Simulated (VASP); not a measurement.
# Ta (Im-3m) in VASP: single point with r2SCAN

Aim: the single point of Ta with r2SCAN.

All numbers are computed with VASP 6.6.1; they aren't measurements. Logs are shortened: lines on timing, memory, paths and dates and some standing lists are left out, and cuts for length are marked.

## (1) The cell of the first run

The structure is cubic, space group Im-3m (No. 229). The conventional cell has a = 3.383 Å, b = 3.383 Å, c = 3.383 Å, α = 90.00°, β = 90.00°, γ = 90.00°. Ta (site symmetry m-3m) has 14 Ta at 2.93 to 3.38 Å within 3.9 Å.

## (2) Single point, r2SCAN

POSCAR

```
Ta
1.0
   -1.6916780000      1.6916780000      1.6916780000
    1.6916780000     -1.6916780000      1.6916780000
    1.6916780000      1.6916780000     -1.6916780000
Ta
1
Direct
    0.0000000000      0.0000000000      0.0000000000
```

INCAR.step1

```
ALGO = Normal
EDIFF = 1E-5
ENCUT = 550
GGA = PE
GGA_COMPAT = False
ISMEAR = -1
ISYM = 0
LASPH = True
LCHARG = False
LREAL = False
LWAVE = True
NBANDS = 12
NELM = 120
PREC = Accurate
SIGMA = 0.1
```

INCAR.step2

```
ALGO = Normal
EDIFF = 1E-6
ENCUT = 550
GGA_COMPAT = False
ISIF = 2
ISMEAR = -1
ISTART = 1
ISYM = 0
LASPH = True
LCHARG = False
LMIXTAU = True
LREAL = False
LWAVE = False
METAGGA = R2SCAN
NBANDS = 12
NELM = 120
PREC = Accurate
SIGMA = 0.1
```

KPOINTS

```
k-points
0
Gamma
  7 7 7
```

Potentials or basis: VASP PAW PBE potentials, release 64 (Ta_pv).

Command:

```bash
> cat potpaw_PBE.64/Ta_pv/POTCAR > POTCAR
> cp INCAR.step1 INCAR
> mpirun -np 1 vasp_std > vasp.out
> cp INCAR.step2 INCAR
> mpirun -np 1 vasp_std > vasp.out
```

OUTCAR:

```text
EDIFF = 1E-6
   ENCUT = 550
   ISIF = 2
   ISMEAR = -1
   ISTART = 1
   ISYM = 0
   LASPH = True
   LREAL = False
   METAGGA = R2SCAN
   NELM = 120
   PREC = Accurate

 ion  position               nearest neighbor table
   1  0.000  0.000  0.000-

IMPORTANT INFORMATION: All symmetrisations will be switched off!
NOSYMM: (Re-)initialisation of all symmetry stuff for point group C_1.

----------------------------------------------------------------------------------------

                                     Primitive cell

  volume of cell :      19.3648

  direct lattice vectors                    reciprocal lattice vectors
    -1.691678000  1.691678000  1.691678000     0.000000000  0.295564522  0.295564522
     1.691678000 -1.691678000  1.691678000     0.295564522  0.000000000  0.295564522
     1.691678000  1.691678000 -1.691678000     0.295564522  0.295564522  0.000000000

  length of vectors
     2.930072246  2.930072246  2.930072246     0.417991356  0.417991356  0.417991356

  position of ions in fractional coordinates (direct lattice)
     0.000000000  0.000000000  0.000000000

  ion indices of the primitive-cell ions
   primitive index   ion index
                 1           1

----------------------------------------------------------------------------------------

 KPOINTS: k-points

Automatic generation of k-mesh.
 Grid dimensions read from file:
 generate k-points for:    7    7    7

 Generating k-lattice:

  Cartesian coordinates                     Fractional coordinates (reciprocal lattice)
     0.000000000  0.042223503  0.042223503     0.142857143  0.000000000  0.000000000
     0.042223503  0.000000000  0.042223503     0.000000000  0.142857143  0.000000000
     0.042223503  0.042223503  0.000000000     0.000000000  0.000000000  0.142857143

  Length of vectors
     0.059713051  0.059713051  0.059713051

  Shift w.r.t. Gamma in fractional coordinates (k-lattice)
     0.000000000  0.000000000  0.000000000

 Subroutine IBZKPT returns following result:
 ===========================================

 Found    172 irreducible k-points:

 Following reciprocal coordinates:
            Coordinates               Weight
  0.000000  0.000000  0.000000      1.000000
  0.142857  0.000000  0.000000      2.000000
  0.000000  0.142857  0.000000      2.000000
  0.000000  0.000000  0.142857      2.000000
  0.142857  0.000000 -0.142857      2.000000
  0.142857 -0.142857  0.000000      2.000000
[... 16 lines left out ...]
  0.285714  0.000000 -0.142857      2.000000
  0.285714 -0.142857  0.000000      2.000000
 [... further k-points ...]
   k-points           NKPTS =    172   k-points in BZ     NKDIM =    172   number of bands    NBANDS=     12
   number of dos      NEDOS =    301   number of ions     NIONS =      1
   total plane-waves  NPLWV =  13824
   dimension x,y,z NGX =    24 NGY =   24 NGZ =   24
   dimension x,y,z NGXF=    48 NGYF=   48 NGZF=   48
   ions per type =               1
   NGX,Y,Z   is equivalent  to a cutoff of  13.62, 13.62, 13.62 a.u.
   NGXF,Y,Z  is equivalent  to a cutoff of  27.23, 27.23, 27.23 a.u.
 SYSTEM =  unknown system
   PREC   = accura    normal or accurate (medium, high low for compatibility)
   ISTART =      1    job   : 0-new  1-cont  2-samecut
   ICHARG =      0    charge: 1-file 2-atom 10-const
   ISPIN  =      1    spin polarized calculation?
   LNONCOLLINEAR =      F non collinear calculations
   LSORBIT =      F    spin-orbit coupling
   LASPH  =      T    aspherical Exc in radial PAW
   ENCUT  =  550.0 eV  40.42 Ry    6.36 a.u.   5.60  5.60  5.60*2*pi/ulx,y,z
   NELM   =    120;   NELMIN=  2; NELMDL=  0     # of ELM steps
   EDIFF  = 0.1E-05   stopping-criterion for ELM
   LREAL  =      F    real-space projection
   EDIFFG = 0.1E-04   stopping-criterion for IOM
   NSW    =      0    number of steps for IOM
   IBRION =     -1    ionic relax: 0-MD 1-quasi-New 2-CG
   NFREE  =      0    steps in history (QN), initial steepest desc. (CG)
   ISIF   =      2    stress and relaxation
   ISYM   =      0    0-nonsym 1-usesym 2-fastsym
   POTIM  = 0.5000    time-step for ionic-motion
   TEBEG  =    0.0;   TEEND  =   0.0 temperature during run
   PSTRESS=    0.0 pullay stress
   NELECT =      11.0000    total number of electrons
   NUPDOWN=      -1.0000    fix difference up-down
   EMIN   =  10.00;   EMAX   =-10.00  energy-range for DOS
   EFERMI =   0.00;   METHOD = LEGACY
   ISMEAR =    -1;   SIGMA  =   0.10  broadening in eV -4-tet -1-fermi 0-gaus
   EFERMI_NEDOS =   21; number of points for ismear=-14 and -15
   IALGO  =     38    algorithm
   IMIX   =      4    mixing-type and parameters
     AMIX     =   0.40;   BMIX     =  1.00
     AMIX_MAG =   1.60;   BMIX_MAG =  1.00
  volume/ion in A,a.u.               =      19.36       130.68
  Fermi-wavevector in a.u.,A,eV,Ry     =   1.355818  2.562124 25.010803  1.838242
  Thomas-Fermi vector in A             =   2.482873
   LORBIT       =      0    0 simple, 1 ext, 2 COOP (PROOUT), +10 PAW based schemes
   METAGGA = R2SCAN    functional components
   LHFCALC =     F    Hartree Fock is set to
   AEXX    =    0.0000 exact exchange contribution
   IVDW    =     0    specifies the selected vdW correction
   LEPSILON=     F    determine dielectric tensor
   LRPA    =     F    only Hartree local field effects (RPA)
 non-spin polarized calculation
  energy-cutoff  :      550.00
  volume of cell :       19.36
 maximum number of plane-waves:       581
   NGX = 11   NGY = 11   NGZ = 11

 number of electron      10.9999999 magnetization

 Free energy of the ion-electron system (eV)
  ---------------------------------------------------
  ext. energy  EPLUGINS =         0.00000000
  ---------------------------------------------------
  free energy    TOTEN  =       -48.57103174 eV

  energy without entropy =      -48.53723586  energy(sigma->0) =      -48.55413380

 E-fermi :   4.7110     XC(G=0): -13.3570

 val. band max:        4.6118064583   @ k =   0.0000   0.0000   0.2857
 cond. band min:       4.8864059305   @ k =  -0.1429   0.1429   0.2857
 fundamental gap:      0.2745994722
 Fermi energy:         4.7109755071

 k-point     1 :       0.0000    0.0000    0.0000
  band No.  band energies     occupation
      1     -29.7622      2.00000
      2     -29.7622      2.00000
      3     -29.7622      2.00000
      4      -3.2898      2.00000
      5       5.5915      0.00030
      6       5.5915      0.00030
      7       5.5915      0.00030
      8       8.8261      0.00000
      9       8.8261      0.00000
     10      16.5363      0.00000
     11      20.1863      0.00000
     12      20.1863      0.00000

 k-point     2 :       0.1429    0.0000    0.0000
  band No.  band energies     occupation
      1     -29.9566      2.00000
      2     -29.8230      2.00000
      3     -29.7629      2.00000
      4      -2.4514      2.00000
      5       5.0817      0.04789
      6       5.3382      0.00377
      7       6.4216      0.00000
      8       8.2441      0.00000
      9       8.8461      0.00000
     10      16.5359      0.00000
     11      20.7265      0.00000
     12      21.6655      0.00000

 k-point     3 :       0.0000    0.1429    0.0000
  band No.  band energies     occupation
      1     -29.9566      2.00000
      2     -29.8230      2.00000
      3     -29.7629      2.00000
      4      -2.4514      2.00000
      5       5.0817      0.04789
      6       5.3382      0.00377
      7       6.4216      0.00000
      8       8.2441      0.00000
      9       8.8461      0.00000
     10      16.5359      0.00000
     11      20.7265      0.00000
     12      21.6655      0.00000

 k-point     4 :       0.0000    0.0000    0.1429
  band No.  band energies     occupation
      1     -29.9566      2.00000
      2     -29.8230      2.00000
      3     -29.7629      2.00000
      4      -2.4514      2.00000
      5       5.0817      0.04789
      6       5.3382      0.00377
      7       6.4216      0.00000
      8       8.2441      0.00000
      9       8.8461      0.00000
     10      16.5359      0.00000
     11      20.7265      0.00000
     12      21.6655      0.00000

 k-point     5 :       0.1429    0.0000   -0.1429
  band No.  band energies     occupation
      1     -29.9566      2.00000
      2     -29.8230      2.00000
      3     -29.7629      2.00000
      4      -2.4514      2.00000
      5       5.0818      0.04789
      6       5.3382      0.00377
      7       6.4216      0.00000
      8       8.2441      0.00000
      9       8.8461      0.00000
     10      16.5359      0.00000
     11      20.7265      0.00000
     12      21.6655      0.00000
[... 228 lines left out ...]
      1     -30.2417      2.00000
      2     -29.8974      2.00000
      3     -29.8075      2.00000
      4      -1.0025      2.00000
      5       4.4896      1.80288
      6       4.5329      1.71168
      7       7.8200      0.00000
      8       8.1378      0.00000
      9       9.2660      0.00000
     10      16.5351      0.00000
     11      20.7875      0.00000
     12      21.5922      0.00000

 k-point    22 :       0.1429    0.0000    0.1429
  band No.  band energies     occupation
      1     -30.2417      2.00000
      2     -29.8974      2.00000
      3     -29.8075      2.00000
      4      -1.0025      2.00000
      5       4.4896      1.80288
      6       4.5329      1.71168
      7       7.8200      0.00000
      8       8.1378      0.00000
      9       9.2660      0.00000
     10      16.5351      0.00000
     11      20.7875      0.00000
     12      21.5922      0.00000

 k-point    23 :       0.2857    0.0000   -0.1429
  band No.  band energies     occupation
      1     -30.2417      2.00000
      2     -29.8974      2.00000
      3     -29.8075      2.00000
      4      -1.0025      2.00000
      5       4.4896      1.80287
      6       4.5329      1.71168
      7       7.8200      0.00000
      8       8.1378      0.00000
      9       9.2660      0.00000
     10      16.5351      0.00000
     11      20.7875      0.00000
     12      21.5922      0.00000

 k-point    24 :       0.2857   -0.1429    0.0000
  band No.  band energies     occupation
      1     -30.2417      2.00000
      2     -29.8974      2.00000
      3     -29.8075      2.00000
      4      -1.0025      2.00000
      5       4.4896      1.80287
      6       4.5329      1.71168
      7       7.8200      0.00000
      8       8.1378      0.00000
      9       9.2660      0.00000
     10      16.5351      0.00000
     11      20.7875      0.00000
     12      21.5922      0.00000

 [... further k-points ...]

------------------------ aborting loop because EDIFF is reached ----------------------------------------

  FORCE on cell =-STRESS in cart. coord.  units (eV):
  Direction    XX          YY          ZZ          XY          YZ          ZX
  --------------------------------------------------------------------------------------
  -------------------------------------------------------------------------------------
  Total       -1.5411251     -1.5411234     -1.5411220      0.0000348      0.0000336      0.0000359
  in kB     -127.5073962   -127.5072564   -127.5071375      0.0028825      0.0027804      0.0029716
  external PRESSURE =    -127.5072634 kB  Pullay stress =       0.0000000 kB

 VOLUME and BASIS-vectors are now :
 -----------------------------------------------------------------------------
  energy-cutoff  :      550.00
  volume of cell :       19.36
      direct lattice vectors                 reciprocal lattice vectors
    -1.691678000  1.691678000  1.691678000     0.000000000  0.295564522  0.295564522
     1.691678000 -1.691678000  1.691678000     0.295564522  0.000000000  0.295564522
     1.691678000  1.691678000 -1.691678000     0.295564522  0.295564522  0.000000000

 POSITION                                       TOTAL-FORCE (eV/Angst)
 -----------------------------------------------------------------------------------
      0.00000      0.00000      0.00000        -0.000000      0.000000     -0.000000
 -----------------------------------------------------------------------------------
    total drift:                               -0.000000      0.000000     -0.000000

  FREE ENERGIE OF THE ION-ELECTRON SYSTEM (eV)
  ---------------------------------------------------
  free  energy   TOTEN  =       -48.5710317409 eV

  energy  without entropy=      -48.5372358643  energy(sigma->0) =      -48.55413380
```

It took 72 s on 1 thread of Intel Xeon 8481C, shared host; peak memory 0.18 GiB.

Results:

| Property | Result |
| --- | --- |
| Free energy | -48.5710 eV |
| Pressure | -12.8 GPa |
| Band gap on the k mesh | zero (an odd number of electrons rules out a gap without spin polarisation) |

Caveat: the k points lie up to 0.38 Å⁻¹ apart, too coarse for converged energies and pressures of a metal; the PAW data sets were made with another functional, which shifts forces and pressure a little; spin-orbit coupling is left out, which moves the levels of the heavy elements.

The gap in the log of VASP goes by the Fermi energy; the results here count the filled bands.